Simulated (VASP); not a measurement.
# B9W in VASP: a series of runs, part 3 of 3

VASP 6.6.1. The steps go on from the part before.

## 4. Single point, PBE

Input file INCAR:

```
SYSTEM = B9W
PREC = Accurate
ENCUT = 420
EDIFF = 1E-6
ISMEAR = -1
SIGMA = 0.1241
LREAL = .False.
LASPH = .True.
NELM = 120
ALGO = Normal
ISIF = 2
LWAVE = .False.
LCHARG = .False.
GGA = PE
ISYM = 0
NBANDS = 57
GGA_COMPAT = .False.
```

Input file KPOINTS:

```
Automatic mesh
0
Gamma
  1 1 1
  0.25 0.25 0.25
```

Input file POSCAR:

```
B9W
1.0
    5.2893000000      0.0549780000     -0.1542150000
    0.0549780000      5.6170210000     -0.0299570000
   -0.1542150000     -0.0299570000      5.3834570000
B W
18 2
Direct
    0.9977260490      0.7246475374      0.7952537912
    0.4880533366      0.5782750452      0.4613034953
    0.3876844152      0.7965556490      0.2538612586
    0.4958040006      0.6013807618      0.7599118889
   -0.0053090706      0.8517512686      0.5360977481
    0.2530296305      0.7093443033      0.9761628618
    0.9438945340      0.5747387299      0.3240627990
    0.5598769509      0.3470937820      0.6491630401
    0.2441091566      0.5163873211      0.2510618565
    0.5803941843      0.0673233620      0.1476332578
    0.7440251605      0.6557061859      0.9870291209
    0.7998207900      0.3542542289      0.4942080446
    0.4107048673      0.2454360795      0.3774525142
    0.2216607324      0.2353632182      0.1478319945
    0.7174297023      0.7871008188      0.2988175815
    0.2144706446      1.0231227747      0.3872309706
    0.8395939365      0.1041605906      0.3495817497
    1.0288027093      0.4774913148      0.0242433472
    0.8708921336      0.1571871035      0.8690178977
    0.2999073701      0.0045171649      0.7724177115
```

Potentials or basis: VASP PAW PBE potentials, release 64 (B, W_sv).

On the command line:

```sh
$ cat potpaw_PBE.64/B/POTCAR potpaw_PBE.64/W_sv/POTCAR > POTCAR
$ mpirun -np 1 vasp_std > vasp.out
```

OUTCAR:

```text
SYSTEM = B9W
   PREC = Accurate
   ENCUT = 420
   EDIFF = 1E-6
   ISMEAR = -1
   LREAL = .False.
   LASPH = .True.
   NELM = 120
   ISIF = 2
   GGA = PE
   ISYM = 0

 ion  position               nearest neighbor table
   1  0.998  0.725  0.795-   5 1.57   6 1.62  11 1.79  18 1.87  20 2.27  19 2.54
   2  0.488  0.578  0.461-   4 1.61   8 1.68   9 1.71   3 1.72  15 1.95  13 1.96  12 2.06
   3  0.388  0.797  0.254-   6 1.69   2 1.72  16 1.73  15 1.75   9 1.76  10 1.96
   4  0.496  0.601  0.760-   8 1.58   2 1.61  11 1.77   6 1.87  20 2.47
   5  0.995  0.852  0.536-   1 1.57  16 1.76  17 1.89  15 1.93   7 1.93  20 2.18  19 2.57
   6  0.253  0.709  0.976-   1 1.62   3 1.69  18 1.81   9 1.85   4 1.87  20 2.03
   7  0.944  0.575  0.324-  15 1.67   9 1.68  12 1.76  18 1.78   5 1.93  11 2.10
   8  0.560  0.347  0.649-  12 1.56   4 1.58   2 1.68  13 1.72  19 2.23  20 2.51
   9  0.244  0.516  0.251-  18 1.64  14 1.67   7 1.68   2 1.71   3 1.76   6 1.85  13 1.86
  10  0.580  0.067  0.148-  17 1.71  13 1.84  15 1.89   3 1.96  14 2.10  19 2.28  20 2.46
  11  0.744  0.656  0.987-   4 1.77   1 1.79  18 1.79  15 1.84   7 2.10
  12  0.800  0.354  0.494-   8 1.56  17 1.61   7 1.76   2 2.06  19 2.32
  13  0.411  0.245  0.377-  14 1.55  16 1.64   8 1.72  10 1.84   9 1.86   2 1.96  20 2.63
  14  0.222  0.235  0.148-  13 1.55   9 1.67  16 1.77  18 1.79  10 2.10  19 2.36  20 2.44
  15  0.717  0.787  0.299-   7 1.67   3 1.75  11 1.84  10 1.89  17 1.92   5 1.93   2 1.95
  16  0.214  0.023  0.387-  13 1.64   3 1.73   5 1.76  14 1.77  17 2.03  20 2.10
  17  0.840  0.104  0.350-  12 1.61  10 1.71   5 1.89  15 1.92  16 2.03  19 2.62  19 2.81
  18  0.029  0.477  0.024-   9 1.64   7 1.78  14 1.79  11 1.79   6 1.81   1 1.87  19 2.14
  19  0.871  0.157  0.869-  18 2.14   8 2.23  10 2.28  12 2.32  14 2.36  20 2.49   1 2.54   5 2.57
                            17 2.62  17 2.81  20 3.17
  20  0.300  0.005  0.772-   6 2.03  16 2.10   5 2.18   1 2.27  14 2.44  10 2.46   4 2.47  19 2.49
                             8 2.51  13 2.63  19 3.17

IMPORTANT INFORMATION: All symmetrisations will be switched off!
NOSYMM: (Re-)initialisation of all symmetry stuff for point group C_1.

----------------------------------------------------------------------------------------

                                     Primitive cell

  volume of cell :     159.7890

  direct lattice vectors                    reciprocal lattice vectors
[... 130 lines left out ...]
 non-spin polarized calculation
  energy-cutoff  :      420.00
  volume of cell :      159.79
 maximum number of plane-waves:      3121
 NGX is ok and might be reduce to    36

 number of electron      82.0000007 magnetization

 Free energy of the ion-electron system (eV)
  ---------------------------------------------------
  ext. energy  EPLUGINS =         0.00000000
  ---------------------------------------------------
  free energy    TOTEN  =      -136.30076701 eV

  energy without entropy =     -136.01349375  energy(sigma->0) =     -136.15713038

 E-fermi :   7.6491     XC(G=0): -12.0725

 val. band max:        7.4966762583   @ k =   0.2500   0.2500   0.2500
 cond. band min:       7.8112666281   @ k =   0.2500   0.2500   0.2500
 fundamental gap:      0.3145903698
 Fermi energy:         7.6490926679

 k-point     1 :       0.2500    0.2500    0.2500
  band No.  band energies     occupation
      1     -66.4503      2.00000
      2     -66.3551      2.00000
      3     -31.2061      2.00000
      4     -30.9020      2.00000
      5     -30.7728      2.00000
      6     -30.6867      2.00000
[... 45 lines left out ...]
     52      11.8247      0.00000
     53      12.2344      0.00000
 [bands above 53 left out]

------------------------ aborting loop because EDIFF is reached ----------------------------------------

  FORCE on cell =-STRESS in cart. coord.  units (eV):
  Direction    XX          YY          ZZ          XY          YZ          ZX
  --------------------------------------------------------------------------------------
  -------------------------------------------------------------------------------------
  Total       19.9909535     10.8307839     14.9270856     -1.2618697      9.3559512     -4.7277016
  in kB      200.4459178    108.5984429    149.6713685    -12.6525546     93.8105439    -47.4038662
  external PRESSURE =     152.9052431 kB  Pullay stress =       0.0000000 kB

 VOLUME and BASIS-vectors are now :
 -----------------------------------------------------------------------------
  energy-cutoff  :      420.00
  volume of cell :      159.79
      direct lattice vectors                 reciprocal lattice vectors
     5.289300000  0.054978000 -0.154215000     0.189237643 -0.001823354  0.005410772
     0.054978000  5.617021000 -0.029957000    -0.001823354  0.178053164  0.000938570
    -0.154215000 -0.029957000  5.383457000     0.005410772  0.000938570  0.185914467

 POSITION                                       TOTAL-FORCE (eV/Angst)
 -----------------------------------------------------------------------------------
      5.19447      4.10139      4.10564        -1.518086     -0.373583      1.885369
      2.54211      3.26120      2.39082         0.102821      0.099046     -1.105411
      2.05522      4.48798      1.28300         0.851282      0.554532      0.131319
      2.53833      3.38246      3.99648         0.276470      2.600256      4.474635
      5.22537      4.82293      2.70715        -2.449388      1.208534     -4.537933
      1.22681      3.96907      5.19486         1.048951     -2.643664      1.407150
[... 12 lines left out ...]
      4.48104      0.90477      4.53931        -1.721763      0.801913      1.545522
      1.46743      0.01872      4.11189         3.603208      0.508083      0.781079
 -----------------------------------------------------------------------------------
    total drift:                                0.000349     -0.000267     -0.000475

  FREE ENERGIE OF THE ION-ELECTRON SYSTEM (eV)
  ---------------------------------------------------
  free  energy   TOTEN  =      -136.3007670128 eV

  energy  without entropy=     -136.0134937478  energy(sigma->0) =     -136.15713038
```

OSZICAR:

```text
N       E                     dE             d eps       ncg     rms          rms(c)
DAV:   1     0.474842052878E+03    0.47484E+03   -0.36981E+04   122   0.122E+03
DAV:   2    -0.116852296042E+03   -0.59169E+03   -0.56317E+03   131   0.332E+02
DAV:   3    -0.152072077472E+03   -0.35220E+02   -0.34156E+02   140   0.785E+01
DAV:   4    -0.152863723289E+03   -0.79165E+00   -0.78548E+00   140   0.111E+01
DAV:   5    -0.152882546397E+03   -0.18823E-01   -0.18797E-01   148   0.146E+00    0.397E+01
DAV:   6    -0.141113811057E+03    0.11769E+02   -0.81305E+01   140   0.366E+01    0.139E+01
DAV:   7    -0.136954104335E+03    0.41597E+01   -0.37502E+01   132   0.261E+01    0.116E+01
DAV:   8    -0.136362174345E+03    0.59193E+00   -0.32261E+00   140   0.772E+00    0.598E+00
DAV:   9    -0.136325752012E+03    0.36422E-01   -0.52510E-01   140   0.390E+00    0.142E+00
DAV:  10    -0.136308320654E+03    0.17431E-01   -0.13191E-01   132   0.224E+00    0.568E-01
DAV:  11    -0.136300726745E+03    0.75939E-02   -0.28434E-02   132   0.107E+00    0.382E-01
DAV:  12    -0.136300698953E+03    0.27792E-04   -0.34838E-03   132   0.294E-01    0.956E-02
DAV:  13    -0.136300741628E+03   -0.42675E-04   -0.38155E-04   148   0.989E-02    0.845E-02
DAV:  14    -0.136300763280E+03   -0.21652E-04   -0.62240E-05   132   0.368E-02    0.354E-02
DAV:  15    -0.136300766552E+03   -0.32726E-05   -0.10892E-05   140   0.160E-02    0.148E-02
DAV:  16    -0.136300767013E+03   -0.46054E-06   -0.22237E-06    92   0.739E-03
   1 F= -.13630077E+03 E0= -.13615713E+03  d E =-.287273E+00
```

It took 19 s on 1 thread of Intel Xeon (Emerald Rapids), shared host; peak memory 0.21 GiB.

What came out:

```
Free energy   : -136.3008 eV
Pressure      : 15.3 GPa
Largest force : 5.296 eV/Å
```

Forces in eV/Å, atoms in the order of the input:
```
B   -1.518 -0.374  1.885
B    0.103  0.099 -1.105
B    0.851  0.555  0.131
B    0.276  2.600  4.475
B   -2.449  1.209 -4.538
B    1.049 -2.644  1.407
B   -1.448 -1.367  1.825
B   -2.045 -1.948  1.833
B    0.931  2.042  0.359
B    0.604 -1.093 -0.881
B    0.365 -0.253 -0.447
B    2.657  0.754 -1.404
B    2.207  1.348  1.641
B   -1.733 -2.359 -3.374
B   -1.080  2.434 -0.099
B   -2.165 -0.724 -1.159
B    0.940 -1.716 -1.101
B    0.574  0.128 -1.775
W   -1.722  0.802  1.546
W    3.603  0.508  0.781
```

Caveat: the k points lie up to 1.19 Å⁻¹ apart, too coarse for converged energies, forces and pressures; the atoms stand as in a frame of molecular dynamics; spin-orbit coupling is left out, which moves the levels of the heavy elements.

## 5. Single point, PBE

Input file INCAR:

```
PREC = Accurate ; ENCUT = 420
EDIFF = 1E-6 ; ISMEAR = -1
SIGMA = 0.2232 ; LREAL = False
LASPH = True ; NELM = 120
ALGO = Normal ; ISIF = 2
LWAVE = False ; LCHARG = False
GGA = PE ; NBANDS = 57
GGA_COMPAT = False
```

Input file KPOINTS:

```
Automatic mesh
0
Gamma
  4 4 4
```

Input file POSCAR:

```
B9W
1.0
    5.2893000000      0.0549780000     -0.1542150000
    0.0549780000      5.6170210000     -0.0299570000
   -0.1542150000     -0.0299570000      5.3834570000
B W
18 2
Direct
    0.9575884563      0.5947521290      0.6987897207
    0.5361729028      0.5321149503      0.3446787683
    0.3212469107      0.8024513702      0.1251190969
    0.4216287824      0.6380709652      0.6862395919
    0.0004402095      0.8917542969      0.5623545523
    0.2310059807      0.5388197440      0.9514547877
    0.8264541297      0.6370085532      0.2765053292
    0.4884869420      0.3520675558      0.6367179224
    0.2507152043      0.2505844279      0.0332122362
    0.6181263522      0.0076824874      0.0891096183
    0.7040542280      0.5863356519      0.8034621571
    0.9589310578      0.3854358467      0.4409142302
    0.2721174711      0.2655762429      0.3918654978
    0.0772495736      0.0343733726      0.1821831027
    0.5711606672      0.8850682808      0.3699872123
    0.2355968606      0.9129181730      0.4092093820
    0.8176835609      0.1225538526      0.3645229723
    0.9119771297      0.5566731375      0.0406409693
    0.8244839723      0.1893977368      0.7970221505
    0.3495230096      0.0065849500      0.7751466931
```

On the command line:

```sh
$ cat potpaw_PBE.64/B/POTCAR potpaw_PBE.64/W_sv/POTCAR > POTCAR
$ mpirun -np 1 vasp_std > vasp.out
```

It took 4.6 min on 1 thread of Intel Xeon 8481C, shared host; peak memory 0.32 GiB.

It converged, with:

- Free energy: -131.0743 eV
- Pressure: 13.7 GPa
- Largest force: 7.132 eV/Å
- Band gap on the k mesh: zero (bands 41 and 42 overlap by 0.80 eV)

Forces in eV/Å, atoms in the order of the input:
```
B    4.465  0.412 -1.175
B   -1.828  0.497  0.734
B    0.646 -0.272  1.036
B   -0.757 -0.309  0.255
B   -3.769 -0.837  1.041
B    0.097  1.289 -0.910
B   -3.218  1.566  6.048
B   -0.862  1.545 -0.907
B   -0.966  2.175  3.029
B    0.212  0.494  1.592
B   -4.117 -1.198  1.421
B    0.363  0.816  0.399
B   -0.758  0.170 -0.764
B    0.104  1.535 -2.557
B    0.218 -1.005  0.482
B    3.814 -0.531 -2.137
B   -0.962 -2.243 -0.311
B    3.466 -2.179 -5.840
W    2.461 -1.190  0.868
W    1.392 -0.737 -2.304
```

Stress tensor (GPa, compression positive):
```
18.95 -5.12 -6.80
-5.12 10.21  1.58
-6.80  1.58 11.93
```

Levels at points of the mesh, in eV from the Fermi level:
```tsv
k point	band 37	band 38	band 39	band 40	band 41	band 42	band 43	band 44	band 45	band 46
(0.00, 0.00, 0.00)	-0.92	-0.67	-0.45	-0.05	0.52	0.78	1.00	1.31	1.70	2.05
(0.50, 0.00, 0.00)	-1.40	-0.91	-0.69	-0.40	-0.02	0.16	0.59	0.80	1.56	1.58
(0.00, 0.50, 0.00)	-1.34	-0.97	-0.58	-0.48	-0.44	0.10	0.44	0.96	1.50	1.74
(0.50, 0.50, 0.00)	-1.66	-1.31	-1.26	-0.68	-0.35	-0.28	0.28	0.62	1.38	1.84
(0.00, 0.00, 0.50)	-1.24	-0.85	-0.70	-0.16	0.02	0.12	0.67	1.27	1.47	2.19
(0.50, 0.00, 0.50)	-1.72	-1.21	-1.13	-0.81	-0.42	0.16	0.48	0.93	1.33	1.98
(0.00, 0.50, 0.50)	-1.80	-1.50	-1.29	-0.91	-0.13	0.26	0.69	1.23	1.57	1.77
(0.50, 0.50, 0.50)	-1.81	-1.72	-0.88	-0.59	-0.39	-0.04	0.63	1.17	1.60	1.91
```

Caveat: the atoms stand as in a frame of molecular dynamics; spin-orbit coupling is left out, which moves the levels of the heavy elements.

## 6. Summary

| cell | k mesh | smearing | pressure (GPa) | largest force (eV/Å) |
| --- | --- | --- | --- | --- |
| as given, atomic positions A | 1 × 1 × 1, shifted | fermi-dirac 0.1241 eV | 11.2 | 5.74 |
| as given, atomic positions B | 1 × 1 × 1, shifted | fermi-dirac 0.2232 eV | 14.4 | 7.35 |
| as given, atomic positions C | 1 × 1 × 1, shifted | fermi-dirac 0.1241 eV | 15.3 | 5.30 |
| as given, atomic positions B | 4 × 4 × 4 | fermi-dirac 0.2232 eV | 13.7 | 7.13 |

Alike in all rows: task single point; level PBE; potentials or basis VASP PAW PBE potentials, release 64 (B, W_sv); no spin polarisation; cutoff (eV) 420.

Caveats: some runs use coarse meshes; the atoms stand as in a frame of molecular dynamics; spin-orbit coupling is left out, which moves the levels of the heavy elements.

Absolute energies hang on the potentials; compare differences alone.
